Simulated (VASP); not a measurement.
Here is a VASP 6.6.1 calculation.

File INCAR:

```
SYSTEM = C
ALGO = Normal
EDIFF = 1E-7
EDIFFG = -0.002
ENCUT = 520
GGA = PS
GGA_COMPAT = .False.
IBRION = 2
ISIF = 2
ISMEAR = 0
LASPH = .True.
LCHARG = .False.
LREAL = .False.
LWAVE = .False.
NELM = 120
NELMIN = 4
NSW = 60
PREC = Accurate
SIGMA = 0.02
```

The input KPOINTS:

```
k-points
0
Gamma
  10 10 10
  0 0 0
```

Contents of POSCAR:

```
C
1.0
    0.0000000000      1.7590642429      1.7435156259
    1.7590642429      0.0000000000      1.7435156259
    1.7590642429      1.7590642429      0.0000000000
C
2
Direct
    0.0000000000      0.0000000000      0.0000000000
    0.2500000000      0.2500000000      0.2500000000
```

Potentials or basis: VASP PAW PBE potentials, release 64 (C).

The run is started by

```console
$ cat potpaw_PBE.64/C/POTCAR > POTCAR
$ mpirun -np 1 vasp_std > vasp.out
```

Task: Estimate the band gap on the k mesh.

Result: 3.91 eV (least direct gap 5.51 eV).

Final structure:
```cif
data_structure
_symmetry_space_group_name_H-M 'P 1'
_symmetry_Int_Tables_number 1
_cell_length_a 2.4767
_cell_length_b 2.4767
_cell_length_c 2.4877
_cell_angle_alpha 59.853
_cell_angle_beta 59.853
_cell_angle_gamma 60.293
_cell_volume 10.79
loop_
_atom_site_label
_atom_site_type_symbol
_atom_site_fract_x
_atom_site_fract_y
_atom_site_fract_z
_atom_site_occupancy
C1 C 0.00000 0.00000 0.00000 1
C2 C 0.25000 0.25000 0.25000 1
```

Caveat: the cell differs from its parent crystal (strained cell). A k mesh can miss the band edges.

The PBEsol relaxation behind this (2 atoms in its input) took 15 s of wall time on one MPI rank of Intel Xeon 8259CL. The host was shared, so the time is rough.
